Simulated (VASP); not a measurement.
# LaSeBr in VASP: notebook

Runs on LaSeBr. Level: PBE+D3(BJ). Tasks: single point.

Everything below comes from runs of VASP 6.6.1. Logs are shortened: lines on timing, memory, paths and dates and some standing lists are left out, and cuts for length are marked.

### 1 The cell of the first run

The cell holds a slab with vacuum, 3 atoms: a = 4.264 Å, b = 4.264 Å, c = 32.000 Å, α = 90.00°, β = 90.00°, γ = 120.00°.

### 2 Single point, PBE+D3(BJ) (biaxial strain -0.040, then relaxed in part)

The input, INCAR:

```
SYSTEM = LaSeBr
ALGO = Normal
DIPOL = 0.5 0.5 0.500
EDIFF = 1E-6
ENCUT = 400
GGA = PE
GGA_COMPAT = .FALSE.
IDIPOL = 3
ISIF = 2
ISMEAR = 0
IVDW = 12
LASPH = .TRUE.
LCHARG = .FALSE.
LDIPOL = .TRUE.
LMAXMIX = 6
LREAL = .FALSE.
LWAVE = .FALSE.
NBANDS = 19
NELM = 200
NELMDL = -8
PREC = Accurate
SIGMA = 0.02
```

The input, KPOINTS:

```
k-points
0
G
  6 6 1
  0 0 0
```

The input, POSCAR:

```
LaSeBr
1.0
    4.2635042034      0.0000000000      0.0000000000
   -2.1317521017      3.6923029493      0.0000000000
    0.0000000000      0.0000000000     32.0000000000
La Se Br
1 1 1
Direct
    0.0000000000      0.0000000000      0.5045834839
    0.3333333333      0.6666666667      0.5499803656
    0.6666666667      0.3333333333      0.4454361504
```

Potentials or basis: VASP PAW PBE potentials, release 64 (La, Se, Br).

Started as:

```bash
$ cat potpaw_PBE.64/La/POTCAR potpaw_PBE.64/Se/POTCAR potpaw_PBE.64/Br/POTCAR > POTCAR
$ mpirun -np 1 vasp_std > vasp.out
```

OUTCAR:

```text
SYSTEM = LaSeBr
   EDIFF = 1E-6
   ENCUT = 400
   GGA = PE
   ISIF = 2
   ISMEAR = 0
   IVDW = 12
   LASPH = .TRUE.
   LREAL = .FALSE.
   NELM = 200
   NELMDL = -8
   PREC = Accurate
 IVDW          = 12

 ion  position               nearest neighbor table
   1  0.000  0.000  0.505-   2 2.86   2 2.86   2 2.86   3 3.11   3 3.11   3 3.11
   2  0.333  0.667  0.550-   1 2.86   1 2.86   1 2.86
   3  0.667  0.333  0.445-   1 3.11   1 3.11   1 3.11

  LATTYP: Found a hexagonal cell.
 ALAT       =     4.2635042034
 C/A-ratio  =     7.5055631409

  Lattice vectors:

 A1 = (   4.2635042034,   0.0000000000,   0.0000000000)
 A2 = (  -2.1317521017,   3.6923029493,   0.0000000000)
 A3 = (   0.0000000000,   0.0000000000,  32.0000000000)

Analysis of symmetry for initial positions (statically):
=====================================================================
 Subroutine PRICEL returns:
 Original cell was already a primitive cell.

 Routine SETGRP: Setting up the symmetry group for a
 hexagonal supercell.

 Subroutine GETGRP returns: Found  6 space group operations
 (whereof  6 operations were pure point group operations)
 out of a pool of 24 trial point group operations.

The static configuration has the point symmetry C_3v.

Analysis of symmetry for dynamics (positions and initial velocities):
=====================================================================
 Subroutine PRICEL returns:
 Original cell was already a primitive cell.

 Routine SETGRP: Setting up the symmetry group for a
 hexagonal supercell.

 Subroutine GETGRP returns: Found  6 space group operations
 (whereof  6 operations were pure point group operations)
 out of a pool of 24 trial point group operations.

The dynamic configuration has the point symmetry C_3v.

 Subroutine INISYM returns: Found  6 space group operations
 (whereof  6 operations are pure point group operations),
 and found     1 'primitive' translations

----------------------------------------------------------------------------------------

                                     Primitive cell

  volume of cell :     503.7488

  direct lattice vectors                    reciprocal lattice vectors
     4.263504203  0.000000000  0.000000000     0.234548848  0.135416841  0.000000000
    -2.131752102  3.692302949  0.000000000     0.000000000  0.270833681  0.000000000
     0.000000000  0.000000000 32.000000000     0.000000000  0.000000000  0.031250000

  length of vectors
     4.263504203  4.263504203 32.000000000     0.270833681  0.270833681  0.031250000

  position of ions in fractional coordinates (direct lattice)
     0.000000000  0.000000000  0.504583484
     0.333333333  0.666666667  0.549980366
     0.666666667  0.333333333  0.445436150

  ion indices of the primitive-cell ions
   primitive index   ion index
                 1           1
                 2           2
                 3           3

----------------------------------------------------------------------------------------

 KPOINTS: k-points

Automatic generation of k-mesh.
 Grid dimensions read from file:
 generate k-points for:    6    6    1

 Generating k-lattice:

  Cartesian coordinates                     Fractional coordinates (reciprocal lattice)
     0.039091475  0.022569473  0.000000000     0.166666667  0.000000000  0.000000000
     0.000000000  0.045138947  0.000000000     0.000000000  0.166666667  0.000000000
     0.000000000  0.000000000  0.031250000     0.000000000  0.000000000  1.000000000

  Length of vectors
     0.045138947  0.045138947  0.031250000

  Shift w.r.t. Gamma in fractional coordinates (k-lattice)
     0.000000000  0.000000000  0.000000000

 Subroutine IBZKPT returns following result:
 ===========================================

 Found      7 irreducible k-points:

 Following reciprocal coordinates:
            Coordinates               Weight
  0.000000  0.000000  0.000000      1.000000
  0.166667  0.000000  0.000000      6.000000
  0.333333  0.000000  0.000000      6.000000
  0.500000  0.000000  0.000000      3.000000
  0.166667  0.166667  0.000000      6.000000
  0.333333  0.166667  0.000000     12.000000
  0.333333  0.333333  0.000000      2.000000
   k-points           NKPTS =      7   k-points in BZ     NKDIM =      7   number of bands    NBANDS=     19
   number of dos      NEDOS =    301   number of ions     NIONS =      3
   total plane-waves  NPLWV = 164640
   dimension x,y,z NGX =    28 NGY =   28 NGZ =  210
   dimension x,y,z NGXF=    56 NGYF=   56 NGZF=  420
   ions per type =               1   1   1
   NGX,Y,Z   is equivalent  to a cutoff of  10.92, 10.92, 10.91 a.u.
   NGXF,Y,Z  is equivalent  to a cutoff of  21.84, 21.84, 21.82 a.u.
 SYSTEM =  LaSeBr
   PREC   = accura    normal or accurate (medium, high low for compatibility)
   ISTART =      0    job   : 0-new  1-cont  2-samecut
   ICHARG =      2    charge: 1-file 2-atom 10-const
   ISPIN  =      1    spin polarized calculation?
   LNONCOLLINEAR =      F non collinear calculations
   LSORBIT =      F    spin-orbit coupling
   LASPH  =      T    aspherical Exc in radial PAW
   ENCUT  =  400.0 eV  29.40 Ry    5.42 a.u.   6.95  6.95 52.18*2*pi/ulx,y,z
   NELM   =    200;   NELMIN=  2; NELMDL= -8     # of ELM steps
   EDIFF  = 0.1E-05   stopping-criterion for ELM
   LREAL  =      F    real-space projection
   EDIFFG = 0.1E-04   stopping-criterion for IOM
   NSW    =      0    number of steps for IOM
   IBRION =     -1    ionic relax: 0-MD 1-quasi-New 2-CG
   NFREE  =      0    steps in history (QN), initial steepest desc. (CG)
   ISIF   =      2    stress and relaxation
   ISYM   =      2    0-nonsym 1-usesym 2-fastsym
   POTIM  = 0.5000    time-step for ionic-motion
   TEBEG  =    0.0;   TEEND  =   0.0 temperature during run
   PSTRESS=    0.0 pullay stress
   NELECT =      24.0000    total number of electrons
   NUPDOWN=      -1.0000    fix difference up-down
   EMIN   =  10.00;   EMAX   =-10.00  energy-range for DOS
   EFERMI =   0.00;   METHOD = LEGACY
   ISMEAR =     0;   SIGMA  =   0.02  broadening in eV -4-tet -1-fermi 0-gaus
   EFERMI_NEDOS =   21; number of points for ismear=-14 and -15
   IALGO  =     38    algorithm
   IMIX   =      4    mixing-type and parameters
     AMIX     =   0.40;   BMIX     =  1.00
     AMIX_MAG =   1.60;   BMIX_MAG =  1.00
  volume/ion in A,a.u.               =     167.92      1133.15
  Fermi-wavevector in a.u.,A,eV,Ry     =   0.593482  1.121518  4.792249  0.352220
  Thomas-Fermi vector in A             =   1.642697
   LORBIT       =      0    0 simple, 1 ext, 2 COOP (PROOUT), +10 PAW based schemes
   GGA     = PE    functional components
   LHFCALC =     F    Hartree Fock is set to
   AEXX    =    0.0000 exact exchange contribution
   IVDW    =    12    specifies the selected vdW correction
   LEPSILON=     F    determine dielectric tensor
   LRPA    =     F    only Hartree local field effects (RPA)
 non-spin polarized calculation
 Gauss-broadening in eV      SIGMA  =   0.02
  energy-cutoff  :      400.00
  volume of cell :      503.75
 maximum number of plane-waves:      9178
 NGX is ok and might be reduce to    28
   NGX = 13   NGY = 13   NGZ =105

 dipolmoment           0.000000      0.000000     -0.000001 electrons x Angstroem

 number of electron      23.9999996 magnetization

 dipolmoment           0.000000      0.000000      0.069895 electrons x Angstroem

 Free energy of the ion-electron system (eV)
  ---------------------------------------------------
  ext. energy  EPLUGINS =         0.00000000
  ---------------------------------------------------
  free energy    TOTEN  =       -15.72467184 eV

  energy without entropy =      -15.72467184  energy(sigma->0) =      -15.72467184

 E-fermi :  -4.8552     XC(G=0):  -1.9958

 val. band max:       -4.9810886833   @ k =   0.5000   0.0000   0.0000
 cond. band min:      -1.9188465020   @ k =   0.5000   0.0000   0.0000
 fundamental gap:      3.0622421813
 Fermi energy:        -4.8552175252

 k-point     1 :       0.0000    0.0000    0.0000
  band No.  band energies     occupation
      1     -35.9999      2.00000
      2     -20.2709      2.00000
      3     -19.6072      2.00000
      4     -19.6072      2.00000
      5     -18.5205      2.00000
      6     -14.9624      2.00000
      7      -7.4326      2.00000
      8      -6.8268      2.00000
      9      -6.8268      2.00000
     10      -5.4798      2.00000
     11      -5.0871      2.00000
     12      -5.0871      2.00000
     13      -1.3851      0.00000
     14      -1.2124      0.00000
     15      -1.2124      0.00000
     16      -1.1517      0.00000
     17      -1.0634      0.00000
     18      -1.0634      0.00000
     19      -0.9297      0.00000

 k-point     2 :       0.1667    0.0000    0.0000
  band No.  band energies     occupation
      1     -35.9908      2.00000
      2     -20.1927      2.00000
      3     -19.8438      2.00000
      4     -19.6348      2.00000
      5     -18.4403      2.00000
      6     -14.9176      2.00000
      7      -7.3809      2.00000
      8      -6.9843      2.00000
      9      -6.8221      2.00000
     10      -5.5907      2.00000
     11      -5.0966      2.00000
     12      -5.0875      2.00000
     13      -1.6947      0.00000
     14      -1.2553      0.00000
     15      -1.2308      0.00000
     16      -1.1529      0.00000
     17      -1.0760      0.00000
     18      -1.0284      0.00000
     19      -0.8819      0.00000

 k-point     3 :       0.3333    0.0000    0.0000
  band No.  band energies     occupation
      1     -35.9726      2.00000
      2     -20.2783      2.00000
      3     -19.9241      2.00000
      4     -19.6892      2.00000
      5     -18.4434      2.00000
      6     -14.8161      2.00000
      7      -7.4649      2.00000
      8      -7.1964      2.00000
      9      -6.8672      2.00000
     10      -5.6542      2.00000
     11      -5.0405      2.00000
     12      -5.0362      2.00000
     13      -1.8824      0.00000
     14      -1.2930      0.00000
     15      -1.2795      0.00000
     16      -1.1546      0.00000
     17      -1.0729      0.00000
     18      -1.0220      0.00000
     19      -0.8732      0.00000

 k-point     4 :       0.5000    0.0000    0.0000
  band No.  band energies     occupation
      1     -35.9635      2.00000
      2     -20.4254      2.00000
      3     -19.8038      2.00000
      4     -19.7160      2.00000
      5     -18.5063      2.00000
      6     -14.7596      2.00000
      7      -7.7324      2.00000
      8      -7.0506      2.00000
      9      -6.9097      2.00000
     10      -5.7016      2.00000
     11      -5.0034      2.00000
     12      -4.9811      2.00000
     13      -1.9188      0.00000
     14      -1.2919      0.00000
     15      -1.2774      0.00000
     16      -1.1378      0.00000
     17      -1.0668      0.00000
     18      -1.0321      0.00000
     19      -0.8446      0.00000

 k-point     5 :       0.1667    0.1667    0.0000
  band No.  band energies     occupation
      1     -35.9772      2.00000
      2     -20.1555      2.00000
      3     -20.0047      2.00000
      4     -19.7076      2.00000
      5     -18.4087      2.00000
      6     -14.8446      2.00000
      7      -7.3438      2.00000
      8      -7.1924      2.00000
      9      -6.8566      2.00000
     10      -5.7276      2.00000
     11      -5.0849      2.00000
     12      -5.0113      2.00000
     13      -1.7556      0.00000
     14      -1.3792      0.00000
     15      -1.2271      0.00000
     16      -1.1326      0.00000
     17      -1.0919      0.00000
     18      -1.0297      0.00000
     19      -0.8510      0.00000

 k-point     6 :       0.3333    0.1667    0.0000
  band No.  band energies     occupation
      1     -35.9635      2.00000
      2     -20.3232      2.00000
      3     -19.8985      2.00000
      4     -19.7855      2.00000
      5     -18.4393      2.00000
      6     -14.7668      2.00000
      7      -7.5788      2.00000
      8      -7.0758      2.00000
      9      -6.9854      2.00000
     10      -5.7501      2.00000
     11      -5.0395      2.00000
     12      -4.9814      2.00000
     13      -1.7303      0.00000
     14      -1.3854      0.00000
     15      -1.2651      0.00000
     16      -1.1321      0.00000
     17      -1.0856      0.00000
     18      -1.0306      0.00000
     19      -0.9259      0.00000

 k-point     7 :       0.3333    0.3333    0.0000
  band No.  band energies     occupation
      1     -35.9589      2.00000
      2     -20.1856      2.00000
      3     -20.1274      2.00000
      4     -19.7760      2.00000
      5     -18.4106      2.00000
      6     -14.7469      2.00000
      7      -7.4408      2.00000
      8      -7.2418      2.00000
      9      -7.0069      2.00000
     10      -5.7705      2.00000
     11      -5.0101      2.00000
     12      -5.0087      2.00000
     13      -1.5197      0.00000
     14      -1.4412      0.00000
     15      -1.3236      0.00000
     16      -1.1338      0.00000
     17      -1.0952      0.00000
     18      -1.0183      0.00000
     19      -1.0092      0.00000

------------------------ aborting loop because EDIFF is reached ----------------------------------------

 vacuum level on the upper side and lower side of the slab       (xc-potential included)         0.388        -0.400

 Edisp (eV)   -0.61022

 E8    (eV) :    -0.3035

  FORCE on cell =-STRESS in cart. coord.  units (eV):
  Direction    XX          YY          ZZ          XY          YZ          ZX
  --------------------------------------------------------------------------------------
  -------------------------------------------------------------------------------------
  Total       1.60448     1.60448    -0.03084     0.00000     0.00000     0.00000
  in kB       5.10305     5.10305    -0.09809     0.00000     0.00000     0.00000
  external pressure =        3.37 kB  Pullay stress =        0.00 kB

 VOLUME and BASIS-vectors are now :
 -----------------------------------------------------------------------------
  energy-cutoff  :      400.00
  volume of cell :      503.75
      direct lattice vectors                 reciprocal lattice vectors
     4.263504203  0.000000000  0.000000000     0.234548848  0.135416841  0.000000000
    -2.131752102  3.692302949  0.000000000     0.000000000  0.270833681  0.000000000
     0.000000000  0.000000000 32.000000000     0.000000000  0.000000000  0.031250000

 POSITION                                       TOTAL-FORCE (eV/Angst)
 -----------------------------------------------------------------------------------
      0.00000      0.00000     16.14667         0.000000      0.000000     -0.009938
     -0.00000      2.46154     17.59937        -0.000000     -0.000000      0.004034
      2.13175      1.23077     14.25396         0.000000      0.000000      0.005904
 -----------------------------------------------------------------------------------
    total drift:                                0.000001     -0.000000     -0.002203

  FREE ENERGIE OF THE ION-ELECTRON SYSTEM (eV)
  ---------------------------------------------------
  free  energy   TOTEN  =       -16.3348935896 eV

  energy  without entropy=      -16.3348935896  energy(sigma->0) =      -16.33489359

 vacuum level on the upper side and lower side of the slab         2.177         1.374
```

It took 2.2 min on 1 thread of Intel Xeon (Emerald Rapids), shared host; peak memory 0.46 GiB.

What came out:

```yaml
Free_energy: -16.3349 eV
Largest_force: 0.010 eV/Å
Band_gap_on_the_k_mesh: 3.06 eV
Dispersion_energy_per_atom: -0.203 eV
```

Forces on the atoms (eV/Å):
```
La   0.000  0.000 -0.010
Se   0.000  0.000  0.004
Br   0.000  0.000  0.006
```

Caveat: the cell differs from its parent crystal (biaxial strain -0.040, then relaxed in part); spin-orbit coupling is left out, which moves the levels of the heavy elements.

### 3 Single point, PBE+D3(BJ)

This run uses another cell than the first one.

The input, INCAR:

```
  PREC = Accurate
  ENCUT = 400
  EDIFF = 1E-6
  ISMEAR = 0
  SIGMA = 0.02
  LREAL = F
  LASPH = T
  NELM = 200
  ALGO = Normal
  ISIF = 2
  LWAVE = F
  LCHARG = T
  LDIPOL = T
  IDIPOL = 3
  DIPOL = 0.5 0.5 0.500
  GGA = PE
  IVDW = 12
  LELF = T
  LVHAR = T
  LVACPOTAV = T
  NBANDS = 19
  GGA_COMPAT = F
  LMAXMIX = 6
  NELMDL = -8
```

The input, KPOINTS:

```
Automatic mesh
0
Gamma
  6 6 1
```

The input, POSCAR:

```
LaSeBr
1.0
    4.4397838417      0.0000000000      0.0000000000
   -2.2198919208      3.8449655942      0.0000000000
    0.0000000000      0.0000000000     32.0000000000
La Se Br
1 1 1
Direct
    0.0000000000      0.0000000000      0.5048775463
    0.3333333333      0.6666666667      0.5464721117
    0.6666666667      0.3333333333      0.4486503420
```

Potentials or basis: VASP PAW PBE potentials, release 64 (La, Se, Br).

Started as:

```bash
$ cat potpaw_PBE.64/La/POTCAR potpaw_PBE.64/Se/POTCAR potpaw_PBE.64/Br/POTCAR > POTCAR
$ mpirun -np 1 vasp_std > vasp.out
```

Wall time 2.5 min (1 thread of Intel Xeon 8481C, shared host); peak memory 0.5 GiB.

It converged, with:

```yaml
Free_energy: -16.4010 eV
Largest_force: 0.013 eV/Å
Band_gap_on_the_k_mesh: 3.19 eV (least direct gap 3.22 eV)
Dispersion_energy_per_atom: -0.189 eV
```

Forces in eV/Å, atoms in the order of the input:
```
La   0.000  0.000  0.013
Se   0.000  0.000 -0.012
Br   0.000  0.000 -0.001
```

Levels at points of the mesh, in eV from the valence-band top:
```tsv
k point	band 10	band 11	band 12	band 13	band 14	band 15
(0.00, 0.00, 0.00)	-0.37	-0.26	-0.26	3.48	3.59	3.59
(0.50, 0.00, 0.00)	-0.65	-0.14	0.00	3.22	3.51	3.53
```

Caveat: spin-orbit coupling is left out, which moves the levels of the heavy elements.

### 4 Single point, PBE+D3(BJ)

This run uses another cell than the first one.

The input, INCAR:

```
SYSTEM = LaSeBr
PREC = Accurate
ENCUT = 400
EDIFF = 1E-6
ISMEAR = 0
SIGMA = 0.1
LREAL = .False.
LASPH = .True.
NELM = 200
ALGO = Normal
ISIF = 2
LWAVE = .False.
LCHARG = .False.
LDIPOL = .True.
IDIPOL = 3
DIPOL = 0.5 0.5 0.500
GGA = PE
IVDW = 12
NBANDS = 19
GGA_COMPAT = .False.
LMAXMIX = 6
NELMDL = -8
```

The input, KPOINTS:

```
Automatic mesh
0
Gamma
  6 6 1
  0 0 0
```

The input, POSCAR:

```
LaSeBr
1.0
    4.4151910400      0.0000000000      0.0000000000
   -2.2075955200      3.8236676032      0.0000000000
    0.0000000000      0.0000000000     32.0000000000
La Se Br
1 1 1
Direct
    0.0000000000      0.0000000000      0.5000000000
    0.3333333333      0.6666666667      0.5561790035
    0.6666666667      0.3333333333      0.4438209965
```

Started as:

```bash
$ cat potpaw_PBE.64/La/POTCAR potpaw_PBE.64/Se/POTCAR potpaw_PBE.64/Br/POTCAR > POTCAR
$ mpirun -np 1 vasp_std > vasp.out
```

It used 190 s of CPU time on 1 thread of Intel Xeon 8481C, with other jobs on the host.

Results (log left out):

```yaml
Free_energy: -15.8906 eV
Largest_force: 2.177 eV/Å
Band_gap_on_the_k_mesh: 1.92 eV (least direct gap 2.01 eV)
Dispersion_energy_per_atom: -0.183 eV
```

Forces in eV/Å, atoms in the order of the input:
```
La   0.000  0.000  2.177
Se   0.000  0.000 -2.174
Br   0.000  0.000 -0.003
```

Levels at points of the mesh, in eV from the valence-band top:
| k point | band 10 | band 11 | band 12 | band 13 | band 14 | band 15 |
| --- | --- | --- | --- | --- | --- | --- |
| (0.00, 0.00, 0.00) | -0.69 | 0.00 | 0.00 | 2.37 | 2.45 | 2.45 |
| (0.50, 0.00, 0.00) | -0.89 | -0.39 | -0.09 | 1.92 | 2.41 | 2.42 |

Caveat: spin-orbit coupling is left out, which moves the levels of the heavy elements.

### 5 Overview

| cell | smearing | gap on the mesh (eV) | largest force (eV/Å) |
| --- | --- | --- | --- |
| a = 4.264, b = 4.264, c = 32.000 Å, angles 90.0, 90.0, 120.0°, 3 atoms, atomic positions A | gaussian 0.02 eV | 3.06 | 0.01 |
| a = 4.440, b = 4.440, c = 32.000 Å, angles 90.0, 90.0, 120.0°, 3 atoms, atomic positions B | gaussian 0.02 eV | 3.19 | 0.01 |
| a = 4.415, b = 4.415, c = 32.000 Å, angles 90.0, 90.0, 120.0°, 3 atoms, atomic positions C | gaussian 0.1 eV | 1.92 | 2.18 |

Alike in all rows: task single point; level PBE+D3(BJ); potentials or basis VASP PAW PBE potentials, release 64 (La, Se, Br); no spin polarisation; k mesh 6 × 6 × 1; cutoff (eV) 400.

Caveats: spin-orbit coupling is left out, which moves the levels of the heavy elements.

Absolute energies hang on the potentials; compare differences alone.
